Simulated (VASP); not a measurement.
ScGaS: single point with PBE

Crystal: ScGaS.

```
Sc Ga S
1.0
     3.72336    0.00000    0.00000
     0.00000    3.72336    0.00000
     0.00000    0.00000    7.85547
Sc Ga S
2 2 2
Direct
  0.50000 0.00000 0.68333
  0.00000 0.50000 0.31667
  0.00000 0.00000 0.00000
  0.50000 0.50000 0.00000
  0.50000 0.00000 0.35539
  0.00000 0.50000 0.64461
```

The cell was generated, and may not be a known phase.

| Quantity | Value |
| --- | --- |
| Program | VASP 6.6.1 |
| Task | single point |
| Functional | PBE |
| Potentials or basis | VASP PAW PBE potentials, release 64 (Sc_sv, Ga_d, S) |
| Cutoff | 500 eV |
| k mesh | 6 × 6 × 2 |
| Occupations | gaussian, width 0.1 eV |
| Spin | collinear spin |
| Starting moments | [1.0, 1.0, 0.0, 0.0, 0.0, 0.0] μB |

```yaml
Pressure: 0.2 GPa
Largest_force: 0.018 eV/Å
Band_gap_on_the_k_mesh: zero (filled and empty bands overlap)
Net_moment: 0.00 μB per cell
Valence_electrons_inside_the_program's_atomic_spheres: Sc 9.39; Ga 11.63; S 3.76
```

Forces in eV/Å, atoms in the order of the input:
```
Sc   0.000  0.000  0.001
Sc   0.000  0.000 -0.001
Ga   0.000  0.000  0.000
Ga   0.000  0.000  0.000
S    0.000  0.000 -0.018
S    0.000  0.000  0.018
```

Stress tensor (GPa, compression positive):
```
0.21 0.00 0.00
0.00 0.21 0.00
0.00 0.00 0.30
```

Levels at points of the mesh, in eV from the Fermi level:
Spin up:
```csv
k point,band 28,band 29,band 30,band 31,band 32,band 33
"(0.00, 0.00, 0.00)",-1.54,-0.62,-0.46,-0.46,0.27,0.94
"(0.50, 0.00, 0.00)",-3.51,0.50,0.50,1.27,1.27,1.82
"(0.50, 0.50, 0.00)",-4.11,-3.07,-3.07,0.09,0.09,1.41
"(0.00, 0.00, 0.50)",-1.71,-1.28,-1.06,0.02,0.02,0.95
"(0.50, 0.00, 0.50)",-3.92,-0.07,-0.07,1.43,1.43,2.08
"(0.50, 0.50, 0.50)",-3.09,-2.32,-2.32,-1.22,-1.22,2.03
```
Spin down:
```csv
k point,band 28,band 29,band 30,band 31,band 32,band 33
"(0.00, 0.00, 0.00)",-1.54,-0.62,-0.46,-0.46,0.27,0.94
"(0.50, 0.00, 0.00)",-3.51,0.50,0.50,1.27,1.27,1.82
"(0.50, 0.50, 0.00)",-4.11,-3.07,-3.07,0.09,0.09,1.41
"(0.00, 0.00, 0.50)",-1.71,-1.28,-1.06,0.02,0.02,0.95
"(0.50, 0.00, 0.50)",-3.92,-0.07,-0.07,1.43,1.43,2.08
"(0.50, 0.50, 0.50)",-3.09,-2.32,-2.32,-1.22,-1.22,2.03
```

Wall time 3.7 min on 1 thread of Intel(R) Xeon(R) Processor (Emerald Rapids) (shared host), peak memory 0.31 GiB.

Caveat: the k points lie up to 0.40 Å⁻¹ apart, too coarse for converged energies and pressures of a metal.
